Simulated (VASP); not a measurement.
# ZrSi15C15 (a cell with a defect) in VASP: notebook, part 2 of 3

VASP 6.6.1. Earlier steps stand in the parts before.

## 3. Single point, PBE

INCAR reads:

```
SYSTEM = ZrSi15C15
PREC = Accurate
ENCUT = 520
EDIFF = 1E-6
ISMEAR = -1
SIGMA = 0.01
LREAL = Auto
LASPH = .TRUE.
NELM = 120
ALGO = Normal
ISIF = 2
LWAVE = .FALSE.
LCHARG = .FALSE.
GGA = PE
NBANDS = 87
GGA_COMPAT = .FALSE.
```

KPOINTS reads:

```
Automatic mesh
0
G
  1 1 1
  0 0 0
```

POSCAR reads:

```
ZrSi15C15
1.0
   -4.3797050000      4.3797050000     -4.3797050000
    4.3797050000      4.3797050000      4.3797050000
    4.3797050000     -4.3797050000     -4.3797050000
Si Zr C
15 1 15
Direct
    0.0157967260      0.0127983506      0.7541569581
   -0.0108588364      0.2820260725      0.5081450691
    0.0056425033      0.4996436975      0.2523447355
    0.0133014667      0.7180517866      0.0004462629
    0.2511831276     -0.0262392102      0.4931186005
    0.2570719946      0.4967292318     -0.0032769330
    0.2653420721      0.7617019868      0.7561949949
    0.5093414967      0.0098077382      0.2541284173
    0.5056460424      0.2483953828     -0.0010064605
    0.5174921599      0.5118223716      0.7540875470
    0.5090573452      0.7562172566      0.5017569676
    0.7537240522      0.0080257689     -0.0022673902
    0.7565305197      0.2533394372      0.7474771703
    0.7482245950      0.5034557122      0.4977441403
    0.7434593197      0.7293555160      0.2450294027
    0.2201625452      0.2227772190      0.2315558925
    0.0014352565      0.2517630754      0.7402991754
    0.0129887744      0.5273227306      0.5137268378
   -0.0069996724      0.7439123183      0.2459722744
    0.2602871655      0.0027637706      0.7485731345
   -0.0338022766      0.0927975743      0.2691802302
    0.2625077488      0.5266116097      0.2548797236
    0.2690189179      0.7542742034      0.0000415553
    0.5089714947      0.0095883170      0.5013497484
    0.5283916382      0.2532689987      0.2487610467
    0.5007161441      0.4899729548     -0.0100301276
    0.5111339691      0.7576656419      0.7530762917
    0.7430909159     -0.0259050552      0.2362712785
    0.7592834449      0.2518976735     -0.0076991487
    0.7594213537      0.5008405817      0.7492948726
    0.7588820480      0.7566792741      0.5067241972
```

Potentials or basis: VASP PAW PBE potentials, release 64 (Si, Zr_sv, C).

Started as:

```
> cat potpaw_PBE.64/Si/POTCAR potpaw_PBE.64/Zr_sv/POTCAR potpaw_PBE.64/C/POTCAR > POTCAR
> mpirun -np 1 vasp_gam > vasp.out
```

OUTCAR:

```text
SYSTEM = ZrSi15C15
   PREC = Accurate
   ENCUT = 520
   EDIFF = 1E-6
   ISMEAR = -1
   LREAL = Auto
   LASPH = .TRUE.
   NELM = 120
   ISIF = 2
   GGA = PE

 ion  position               nearest neighbor table
   1  0.016  0.013  0.754-  17 1.89  20 1.90  31 1.92  16 2.97   6 3.00   9 3.03   5 3.08  13 3.10
                             7 3.10  12 3.13  11 3.14
   2  0.989  0.282  0.508-  18 1.79  21 1.81  17 1.83  28 2.12  14 2.86  13 2.93   3 2.94   8 2.98
                             7 2.98   6 3.04  16 3.17
   3  0.006  0.500  0.252-  22 1.88  18 1.90  19 1.90  29 1.91   4 2.92   5 2.94   2 2.94  12 3.05
                            15 3.05  16 3.05   9 3.10  14 3.12  11 3.12   7 3.12  13 3.13   6 3.14
   4  0.013  0.718  0.000-  30 1.84  23 1.87  19 1.87   6 2.88  13 2.89   3 2.92   5 3.05  10 3.09
                             8 3.09   7 3.09  14 3.13  16 3.14
   5  0.251  0.974  0.493-  20 1.85  24 1.86  19 1.87   3 2.94  11 2.95   7 2.95   4 3.05   1 3.08
                             8 3.09  13 3.14   9 3.14  15 3.15  16 3.17
   6  0.257  0.497  0.997-  22 1.88  26 1.88  17 1.92  23 1.92   4 2.88   1 3.00  15 3.01   2 3.04
                             9 3.08  13 3.10  10 3.12  11 3.13   7 3.13   3 3.14  16 3.16
   7  0.265  0.762  0.756-  18 1.85  23 1.86  20 1.86  27 1.88   5 2.95   2 2.98   9 3.01  12 3.03
                             8 3.08  11 3.09   4 3.09   1 3.10  10 3.11   3 3.12   6 3.13
[... 335 lines left out ...]
     77      12.7868      0.00000
     78      12.8500      0.00000
 [bands above 78 left out]

------------------------ aborting loop because EDIFF is reached ----------------------------------------

  FORCE on cell =-STRESS in cart. coord.  units (eV):
  Direction    XX          YY          ZZ          XY          YZ          ZX
  --------------------------------------------------------------------------------------
  -------------------------------------------------------------------------------------
  Total       17.7260040     12.1726714     11.7407114      4.6721201      4.0786497      8.2555602
  in kB       84.5136494     58.0365932     55.9771041     22.2756311     19.4460959     39.3606773
  external PRESSURE =      66.1757822 kB  Pullay stress =       0.0000000 kB

 VOLUME and BASIS-vectors are now :
 -----------------------------------------------------------------------------
  energy-cutoff  :      520.00
  volume of cell :      336.04
      direct lattice vectors                 reciprocal lattice vectors
    -4.379705000  4.379705000 -4.379705000     0.000000000  0.114162940 -0.114162940
     4.379705000  4.379705000  4.379705000     0.114162940  0.114162940  0.000000000
     4.379705000 -4.379705000 -4.379705000     0.114162940  0.000000000 -0.114162940

 POSITION                                       TOTAL-FORCE (eV/Angst)
 -----------------------------------------------------------------------------------
      3.28985     -3.17775     -3.31612        -0.198455     -0.069973      0.257266
     -0.87143      3.34181     -5.32248         0.062567      0.328415     -0.445235
      3.26878      1.10781      1.05838         0.004368      0.042458      0.023774
      3.08855      3.20116      3.08464         0.283992     -0.030252     -0.107516
      5.32439      3.20518      1.00496        -0.129888     -0.145643     -0.066317
      5.41498     -1.06393     -3.31573         0.149524      0.088477     -0.024407
[... 23 lines left out ...]
      2.14918      2.23788     -4.41420        -0.049580     -0.107059     -0.002345
      2.20966      4.41841     -2.22895         0.109462      0.111494      0.017736
 -----------------------------------------------------------------------------------
    total drift:                               -0.008465      0.011724     -0.029782

  FREE ENERGIE OF THE ION-ELECTRON SYSTEM (eV)
  ---------------------------------------------------
  free  energy   TOTEN  =      -224.6221305826 eV

  energy  without entropy=     -224.6221305741  energy(sigma->0) =     -224.62213058
```

OSZICAR:

```text
N       E                     dE             d eps       ncg     rms          rms(c)
DAV:   1     0.979406496624E+03    0.97941E+03   -0.69259E+04   174   0.145E+03
DAV:   2    -0.129035544042E+03   -0.11084E+04   -0.10392E+04   237   0.306E+02
DAV:   3    -0.250502288596E+03   -0.12147E+03   -0.11960E+03   228   0.975E+01
DAV:   4    -0.255635395930E+03   -0.51331E+01   -0.51101E+01   236   0.205E+01
DAV:   5    -0.255854554921E+03   -0.21916E+00   -0.21907E+00   252   0.352E+00    0.396E+01
DAV:   6    -0.225021247046E+03    0.30833E+02   -0.10862E+02   204   0.262E+01    0.170E+01
DAV:   7    -0.224719780345E+03    0.30147E+00   -0.10973E+01   204   0.885E+00    0.840E+00
DAV:   8    -0.224633735587E+03    0.86045E-01   -0.81096E-01   212   0.288E+00    0.374E+00
DAV:   9    -0.224621818312E+03    0.11917E-01   -0.20290E-01   204   0.141E+00    0.613E-01
DAV:  10    -0.224621247494E+03    0.57082E-03   -0.20557E-02   212   0.478E-01    0.336E-01
DAV:  11    -0.224622058973E+03   -0.81148E-03   -0.55069E-03   204   0.230E-01    0.166E-01
DAV:  12    -0.224622092918E+03   -0.33946E-04   -0.79985E-04   244   0.971E-02    0.602E-02
DAV:  13    -0.224622126230E+03   -0.33311E-04   -0.16288E-04   196   0.414E-02    0.245E-02
DAV:  14    -0.224622129623E+03   -0.33939E-05   -0.14856E-05   212   0.130E-02    0.772E-03
DAV:  15    -0.224622130583E+03   -0.95911E-06   -0.24256E-06   132   0.543E-03
   1 F= -.22462213E+03 E0= -.22462213E+03  d E =-.842657E-08
```

stdout:

```text
POSCAR found type information on POSCAR SiZrC
 POSCAR found :  3 types and      31 ions
 scaLAPACK will be used
 LDA part: xc-table for (Slater+PW92), standard interpolation
 POSCAR, INCAR and KPOINTS ok, starting setup
 FFT: planning ... GRIDC
 FFT: planning ... GRID_SOFT
 FFT: planning ... GRID
 WAVECAR not read
 entering main loop
```

Run time: 57 s. Hardware: 1 thread of AMD EPYC 7R43 (Zen 3), shared host; peak memory 0.37 GiB.

What came out:

| Item | Value |
| --- | --- |
| Free energy | -224.6221 eV |
| Pressure | 6.6 GPa |
| Largest force | 1.053 eV/Å |

Forces on the atoms (eV/Å):
```
Si  -0.198 -0.070  0.257
Si   0.063  0.328 -0.445
Si   0.004  0.042  0.024
Si   0.284 -0.030 -0.108
Si  -0.130 -0.146 -0.066
Si   0.150  0.088 -0.024
Si  -0.010  0.073 -0.050
Si  -0.007  0.055  0.278
Si  -0.007  0.053 -0.067
Si  -0.009 -0.087  0.034
Si   0.003  0.058 -0.052
Si   0.106  0.269  1.012
Si   0.057  0.089  0.052
Si   0.001 -0.030  0.012
Si  -0.053 -0.087 -0.111
Zr   0.294  0.600 -0.191
C    0.182 -0.258 -0.075
C   -0.368  0.073  0.021
C   -0.141 -0.034 -0.244
C    0.063 -0.092  0.005
C    0.230 -0.133  0.337
C   -0.145 -0.064  0.167
C   -0.093 -0.035  0.084
C   -0.015  0.017 -0.051
C   -0.188  0.032 -0.139
C    0.032  0.068  0.004
C    0.023 -0.155 -0.001
C   -0.183 -0.585 -0.666
C   -0.004 -0.045 -0.013
C   -0.050 -0.107 -0.002
C    0.109  0.111  0.018
```

Caveat: the k points lie up to 1.01 Å⁻¹ apart.

## 4. Single point, PBE

INCAR reads:

```
ALGO     = Normal         # electronic algorithm
EDIFF    = 1E-6           # SCF threshold, eV
ENCUT    = 520            # plane-wave cutoff, eV
GGA      = PE             # functional
GGA_COMPAT= False        
ISIF     = 2              # what is computed and relaxed
ISMEAR   = -1             # smearing method
LASPH    = True           # aspherical terms in the spheres
LCHARG   = True           # write CHGCAR
LELF     = True           # ELF
LREAL    = Auto         
LVHAR    = True         
LWAVE    = False          # write WAVECAR
NBANDS   = 87             # bands
NELM     = 120            # most SCF steps
PREC     = Accurate       # precision mode
SIGMA    = 0.01           # smearing width, eV
```

KPOINTS reads:

```
k-points
0
Gamma
  1 1 1
```

POSCAR reads:

```
ZrSi15C15
1.0
   -4.3797050000      4.3797050000     -4.3797050000
    4.3797050000      4.3797050000      4.3797050000
    4.3797050000     -4.3797050000     -4.3797050000
Si Zr C
15 1 15
Direct
   -0.0001509234     -0.0023160236      0.7270248795
   -0.0148748603      0.2503877544      0.4969567585
    0.0028079517      0.4936049346      0.2462921589
    0.0094275756      0.7476498988      0.0144409270
    0.2483271134     -0.0178005140      0.4995696057
    0.2569797509      0.5043787196     -0.0047602521
    0.2582261819      0.7555599064      0.7533575892
    0.4951711360      0.0012063598      0.2465983440
    0.5076312217      0.2536235888     -0.0044090869
    0.5138170265      0.5103906542      0.7474824218
    0.5062282734      0.7546155506      0.5005200122
    0.7363124914      0.0076292810      0.0088036751
    0.7566089497      0.2553299823      0.7501331711
    0.7521213187      0.5031201873      0.4995335302
    0.7504472333      0.7466153542      0.2451698231
    0.2663099455      0.2655019002      0.2828457624
    0.0081800030      0.2510631424      0.7502531563
    0.0102266020      0.5069512673      0.5047642478
    0.0001977302      0.7409549273      0.2570186805
    0.2538409550      0.0061505284      0.7521922139
   -0.0220159805      0.0018893967      0.1322770598
    0.2577935044      0.5278267600      0.2454528330
    0.2520253076      0.7526408742     -0.0063028218
    0.5025946953      0.0103730731      0.5030805728
    0.5286223616      0.2526796896      0.2424260310
    0.5021238873      0.4980887982     -0.0121945428
    0.5035054872      0.7558719137      0.7482527933
    0.7387738444     -0.0045987116      0.2591824107
    0.7546597316      0.2504955242     -0.0084851605
    0.7609678049      0.5038311941      0.7513333661
    0.7530238909      0.7509900781      0.4984158750
```

Started as:

```
> cat potpaw_PBE.64/Si/POTCAR potpaw_PBE.64/Zr_sv/POTCAR potpaw_PBE.64/C/POTCAR > POTCAR
> mpirun -np 1 vasp_gam > vasp.out
```

Wall time 67 s (1 thread of AMD EPYC 7R43 (Zen 3), shared host); peak memory 0.36 GiB.

The run converged. Its results:

```yaml
Free_energy: -225.3233 eV
Pressure: 6.4 GPa
Largest_force: 3.710 eV/Å
```

Forces on the atoms (eV/Å):
```
Si  -0.344 -0.090  0.364
Si  -0.411 -0.395 -0.242
Si  -0.103 -0.048 -0.083
Si   0.711  0.203  0.259
Si   0.370 -0.011  0.051
Si   0.171  0.107  0.108
Si   0.052 -0.171  0.020
Si   0.085 -0.214  0.170
Si   0.042  0.105  0.047
Si  -0.031  0.040  0.082
Si   0.003 -0.086 -0.021
Si   0.448 -0.383  0.042
Si   0.130 -0.001 -0.070
Si   0.012 -0.004 -0.114
Si   0.229  0.303  0.086
Zr   0.823  0.571 -0.896
C    0.044 -0.053 -0.322
C   -0.405 -0.250 -0.178
C    0.063 -0.160 -0.466
C    0.235 -0.101  0.021
C   -3.571  0.845  0.547
C    0.048  0.059  0.211
C    0.196 -0.207  0.266
C    0.171 -0.120  0.014
C   -0.065  0.092 -0.002
C    0.124  0.182  0.088
C    0.068 -0.054  0.088
C    0.798 -0.037 -0.077
C    0.051 -0.115 -0.031
C    0.121  0.044 -0.069
C   -0.065 -0.050  0.105
```

Stress tensor (GPa, compression positive):
```
 5.10 -2.46  1.23
-2.46  7.04  0.59
 1.23  0.59  7.19
```

Levels at points of the mesh, in eV from the Fermi level:
```tsv
k point	band 63	band 64	band 65	band 66	band 67	band 68	band 69	band 70
(0.00, 0.00, 0.00)	-1.68	-1.65	-0.85	-0.24	0.24	0.66	0.86	1.08
```

Caveat: the k points lie up to 1.01 Å⁻¹ apart.

## 5. Single point, PBE

INCAR reads:

```
SYSTEM = ZrSi15C15
  PREC = Accurate
  ENCUT = 520
  EDIFF = 1E-6
  ISMEAR = -1
  SIGMA = 0.01
  LREAL = Auto
  LASPH = .True.
  NELM = 120
  ALGO = Normal
  ISIF = 2
  LWAVE = .False.
  LCHARG = .False.
  GGA = PE
  NBANDS = 87
  NELECT = 130.0
  GGA_COMPAT = .False.
```

KPOINTS reads:

```
Automatic mesh
0
Gamma
  1 1 1
  0 0 0
```

POSCAR reads:

```
ZrSi15C15
1.0
   -4.3797050000      4.3797050000     -4.3797050000
    4.3797050000      4.3797050000      4.3797050000
    4.3797050000     -4.3797050000     -4.3797050000
Si Zr C
15 1 15
Direct
    0.0033521664     -0.0000666712      0.7314025716
   -0.0195529151      0.2551472074      0.4992184405
    0.0056261780      0.4976556640      0.2551418417
    0.0012345580      0.7285321728      0.0010767849
    0.2449143264     -0.0103772971      0.4893160612
    0.2577915636      0.5081209808      0.0047996383
    0.2567930945      0.7552892261      0.7529360996
    0.4985578937      0.0025209460      0.2540548964
    0.5077698155      0.2511521895      0.0013470085
    0.5266355839      0.5234263495      0.7754523421
    0.5093918426      0.7584239121      0.5057397701
    0.7479203508      0.0045581837      0.0074715078
    0.7545398606      0.2511096067      0.7509437279
    0.7556663063      0.5045952867      0.5035078847
    0.7533607857      0.7490254481      0.2513152142
    0.2273607469      0.2284734931      0.2068779747
    0.0087390589      0.2562461399      0.7598749231
    0.0083408586      0.5106405568      0.5093163809
   -0.0034474925      0.7384448268      0.2473565000
    0.2579794758      0.0053868925      0.7540213325
    0.0898130125      0.1247071435      0.3582944513
    0.2601936660      0.5300689202      0.2595165656
    0.2511406590      0.7544401963     -0.0033300188
    0.5053852942      0.0086229552      0.5069045746
    0.5309491164      0.2541749958      0.2576924702
    0.5006194481      0.4963648237     -0.0019042378
    0.5086438470      0.7507014742      0.7532550708
    0.7336687060     -0.0120040048      0.2494771908
    0.7578178211      0.2516861295     -0.0020938625
    0.7502767880      0.5006525554      0.7496702403
    0.7537517938      0.7511956856      0.5023874896
```

Started as:

```
> cat potpaw_PBE.64/Si/POTCAR potpaw_PBE.64/Zr_sv/POTCAR potpaw_PBE.64/C/POTCAR > POTCAR
> mpirun -np 1 vasp_gam > vasp.out
```

Run time: 86 s. Hardware: 1 thread of AMD EPYC 7R43 (Zen 3), shared host; peak memory 0.36 GiB.

It converged, with:

```
Free energy   : -243.2560 eV
Largest force : 3.919 eV/Å
```

Forces on the atoms (eV/Å):
```
Si   0.033 -0.030  0.097
Si  -0.104 -0.345  0.382
Si   0.014 -0.067 -0.024
Si   0.225 -0.029  0.279
Si   0.139  0.184  0.781
Si   0.005 -0.017  0.133
Si  -0.052 -0.012  0.138
Si   0.125 -0.286  0.034
Si  -0.122  0.052 -0.068
Si   0.305  0.029 -0.157
Si   0.144  0.084  0.071
Si  -0.005 -0.652 -0.677
Si  -0.030 -0.209  0.042
Si   0.066  0.180  0.011
Si  -0.015  0.265  0.251
Zr  -1.133  0.880  0.996
C    0.064 -0.101  0.096
C   -0.089 -0.063  0.049
C   -0.344 -0.356 -0.011
C    0.033 -0.006  0.066
C    0.488  1.137 -3.719
C    0.223  0.135  0.181
C    0.073 -0.109  0.261
C    0.248 -0.171  0.125
C    0.024  0.016 -0.181
C   -0.035 -0.092  0.100
C   -0.103 -0.161  0.003
C   -0.084 -0.034  0.800
C   -0.220 -0.224 -0.382
C    0.087 -0.138  0.161
C    0.038  0.140  0.162
```

Levels at points of the mesh, in eV from the Fermi level:
```csv
k point,band 61,band 62,band 63,band 64,band 65,band 66,band 67,band 68,band 69,band 70
"(0.00, 0.00, 0.00)",-1.40,-1.24,-1.21,-1.17,-0.29,0.49,0.72,1.29,1.33,1.60
```

Caveat: the k points lie up to 1.01 Å⁻¹ apart; the cell carries a net charge on a neutralising background, which shifts energy and pressure; the cell is charged against a uniform background, so pressure and absolute levels hang on convention.

(Part 2 of 3 ends here.)
